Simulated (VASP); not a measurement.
Wanted: the native input for a VASP 6.6.1 run.

| Item | Value |
| --- | --- |
| Task | single point |
| Functional | LDA |
| Potentials or basis | VASP PAW LDA potentials, release 64 (B, As) |
| Cutoff | 500 eV |
| k mesh | 10 × 10 × 10 |
| Occupations | gaussian, width 0.02 eV |
| Spin | no spin polarisation |
| Dipole correction | no |
| Further INCAR settings | ALGO = Normal; EDIFF = 1e-06; NBANDS = 11 |

The structure of BAs lies in POSCAR:

```
BAs
1.0
    0.0000000000      2.4351501324      2.4351501324
    2.4351501324      0.0000000000      2.4351501324
    2.4351501324      2.4351501324      0.0000000000
B As
1 1
Direct
    0.0000000000      0.0000000000      0.0000000000
    0.2500000000      0.2500000000      0.2500000000
```

These files were run (other wordings do the same):

INCAR

```
SYSTEM = BAs
ALGO     = Normal         ! electronic algorithm
EDIFF    = 1E-6           ! SCF threshold, eV
ENCUT    = 500            ! plane-wave cutoff, eV
GGA_COMPAT= .False.      
ISIF     = 2              ! what is computed and relaxed
ISMEAR   = 0              ! smearing method
LASPH    = .True.         ! aspherical terms in the spheres
LCHARG   = .False.        ! write CHGCAR
LREAL    = .False.        ! projectors in reciprocal space
LWAVE    = .False.        ! write WAVECAR
NBANDS   = 11             ! bands
NELM     = 120            ! most SCF steps
PREC     = Accurate       ! precision mode
SIGMA    = 0.02           ! smearing width, eV
```

KPOINTS

```
k-points
0
Gamma
  10 10 10
  0 0 0
```

Potentials or basis: VASP PAW LDA potentials, release 64 (B, As).

Launch:

```bash
$ cat potpaw_LDA.64/B/POTCAR potpaw_LDA.64/As/POTCAR > POTCAR
$ mpirun -np 1 vasp_std > vasp.out
```

Results of the run:

```yaml
Pressure: -10.0 GPa
Band_gap_on_the_k_mesh: 1.17 eV (least direct gap 3.18 eV)
```

Caveat: the cell stands under tension.

Wall time 11 s on 1 thread of Intel Xeon 8481C (shared host), peak memory 0.15 GiB.
